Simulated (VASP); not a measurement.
# Ta (I4_1/amd) in VASP: further runs, part 2 of 2

VASP 6.6.1.

**3. Single point, LDA**

Input file INCAR:

```
PREC     = Accurate       # precision mode
ENCUT    = 520            # plane-wave cutoff, eV
EDIFF    = 1E-7           # SCF threshold, eV
ISMEAR   = -1             # smearing method
SIGMA    = 0.08           # smearing width, eV
LREAL    = False          # projectors in reciprocal space
LASPH    = True           # aspherical terms in the spheres
NELM     = 80             # most SCF steps
ALGO     = Normal         # electronic algorithm
ISIF     = 2              # what is computed and relaxed
LWAVE    = False          # write WAVECAR
LCHARG   = True           # write CHGCAR
GGA      = CA             # functional
LELF     = True           # ELF
LVHAR    = True         
NBANDS   = 18             # bands
```

Input file KPOINTS:

```
Automatic mesh
0
Gamma
  16 16 16
```

Input file POSCAR:

```
Ta
1.0
   -2.4943986132      2.4943986132      1.3427873148
    2.4943986132     -2.4943986132      1.3427873148
    2.4943986132      2.4943986132     -1.3427873148
Ta
2
Direct
   -0.3750000000     -0.1250000000     -0.2500000000
    0.3750000000      0.1250000000      0.2500000000
```

Potentials or basis: VASP PAW LDA potentials, release 64 (Ta_pv).

Started as:

```
$ cat potpaw_LDA.64/Ta_pv/POTCAR > POTCAR
$ mpirun -np 1 vasp_std > vasp.out
```

OUTCAR:

```text
PREC = Accurate
   ENCUT = 520
   EDIFF = 1E-7
   ISMEAR = -1
   LREAL = False
   LASPH = True
   NELM = 80
   ISIF = 2
   GGA = CA

 ion  position               nearest neighbor table
   1  0.625  0.875  0.750-   2 2.58   2 2.58   2 2.58   2 2.58   2 3.21   2 3.21   2 3.21   2 3.21

   2  0.375  0.125  0.250-   1 2.58   1 2.58   1 2.58   1 2.58   1 3.21   1 3.21   1 3.21   1 3.21

  LATTYP: Found a body centered tetragonal cell.
 ALAT       =     4.9887972264
 C/A-ratio  =     0.5383210637

  Lattice vectors:

 A1 = (  -2.4943986132,   2.4943986132,   1.3427873148)
 A2 = (   2.4943986132,  -2.4943986132,   1.3427873148)
 A3 = (   2.4943986132,   2.4943986132,  -1.3427873148)

Analysis of symmetry for initial positions (statically):
=====================================================================
 Subroutine PRICEL returns:
 Original cell was already a primitive cell.

 Routine SETGRP: Setting up the symmetry group for a
 body centered tetragonal supercell.

 Subroutine GETGRP returns: Found 16 space group operations
 (whereof  4 operations were pure point group operations)
 out of a pool of 16 trial point group operations.
[... 157 lines left out ...]
  ---------------------------------------------------
  ext. energy  EPLUGINS =         0.00000000
  ---------------------------------------------------
  free energy    TOTEN  =       -23.90526105 eV

  energy without entropy =      -23.86429080  energy(sigma->0) =      -23.88477593

 E-fermi :   6.4716     XC(G=0): -13.1032

 val. band max:        6.4703514138   @ k =  -0.4375   0.5000   0.3750
 cond. band min:       6.4729727595   @ k =  -0.2500   0.5000   0.1875
 fundamental gap:      0.0026213456
 Fermi energy:         6.4715636445

 k-point     1 :       0.0000    0.0000    0.0000
  band No.  band energies     occupation
      1     -28.1527      2.00000
      2     -28.1527      2.00000
      3     -26.5005      2.00000
      4     -26.4793      2.00000
      5     -26.4775      2.00000
      6     -26.4775      2.00000
[... 481 lines left out ...]
      5     -26.4779      2.00000
      6     -26.4373      2.00000
[... 10 lines left out ...]
     17      13.3750      0.00000
     18      13.6665      0.00000

 [... further k-points ...]
[... 5 lines left out ...]
  --------------------------------------------------------------------------------------
  -------------------------------------------------------------------------------------
  Total        4.7040914      4.7040914      4.7189935      0.0000000     -0.0000000      0.0000000
  in kB      225.5212121    225.5212121    226.2356448      0.0000000     -0.0000000      0.0000000
  external PRESSURE =     225.7593563 kB  Pullay stress =       0.0000000 kB

 VOLUME and BASIS-vectors are now :
 -----------------------------------------------------------------------------
  energy-cutoff  :      520.00
  volume of cell :       33.42
      direct lattice vectors                 reciprocal lattice vectors
    -2.494398613  2.494398613  1.342787315     0.000000000  0.200449117  0.372359788
     2.494398613 -2.494398613  1.342787315     0.200449117  0.000000000  0.372359788
     2.494398613  2.494398613 -1.342787315     0.200449117  0.200449117  0.000000000

 POSITION                                       TOTAL-FORCE (eV/Angst)
 -----------------------------------------------------------------------------------
      2.49440      1.24720      1.00709         0.000000     -0.000000     -0.000000
     -0.00000      1.24720      0.33570        -0.000000      0.000000      0.000000
 -----------------------------------------------------------------------------------
    total drift:                                0.000000      0.000000     -0.000000

  FREE ENERGIE OF THE ION-ELECTRON SYSTEM (eV)
  ---------------------------------------------------
  free  energy   TOTEN  =       -23.9052610494 eV

  energy  without entropy=      -23.8642908045  energy(sigma->0) =      -23.88477593
```

OSZICAR:

```text
N       E                     dE             d eps       ncg     rms          rms(c)
DAV:   1     0.172145514931E+03    0.17215E+03   -0.12853E+04 12572   0.129E+03
DAV:   2    -0.202030868674E+02   -0.19235E+03   -0.18876E+03 15292   0.361E+02
DAV:   3    -0.245336208710E+02   -0.43305E+01   -0.42792E+01 14344   0.512E+01
DAV:   4    -0.245636809907E+02   -0.30060E-01   -0.30029E-01 14110   0.437E+00
DAV:   5    -0.245639074387E+02   -0.22645E-03   -0.22644E-03 13986   0.355E-01    0.225E+01
DAV:   6    -0.240675931901E+02    0.49631E+00   -0.45535E-01 14056   0.572E+00    0.116E+01
DAV:   7    -0.239094896423E+02    0.15810E+00   -0.39346E-01 14584   0.511E+00    0.615E-01
DAV:   8    -0.239053119069E+02    0.41777E-02   -0.13975E-02 13590   0.104E+00    0.773E-02
DAV:   9    -0.239052576718E+02    0.54235E-04   -0.27335E-04 14434   0.152E-01    0.474E-02
DAV:  10    -0.239052614060E+02   -0.37342E-05   -0.14316E-05 14838   0.311E-02    0.115E-02
DAV:  11    -0.239052610485E+02    0.35754E-06   -0.21702E-06 14142   0.129E-02    0.886E-04
DAV:  12    -0.239052610494E+02   -0.95997E-09   -0.18716E-08  7340   0.114E-03
   1 F= -.23905261E+02 E0= -.23884776E+02  d E =-.409702E-01
```

stdout:

```text
POSCAR found type information on POSCAR Ta
 POSCAR found :  1 types and       2 ions
 scaLAPACK will be used
 LDA part: xc-table for (Slater(with rela. corr.)+CA(PZ))
 , standard interpolation
 POSCAR, INCAR and KPOINTS ok, starting setup
 FFT: planning ... GRIDC
 FFT: planning ... GRID_SOFT
 FFT: planning ... GRID
 WAVECAR not read
 entering main loop
```

Run time: 79 s. Hardware: 1 thread of Intel Xeon 6975P-C (Granite Rapids), shared host; peak memory 0.28 GiB.

Results:

```yaml
Free_energy: -23.9053 eV
Pressure: 22.6 GPa
Band_gap_on_the_k_mesh: zero (bands 11 and 12 overlap by 1.73 eV)
```

Caveat: the cell stands under pressure; spin-orbit coupling is left out, which moves the levels of the heavy elements.
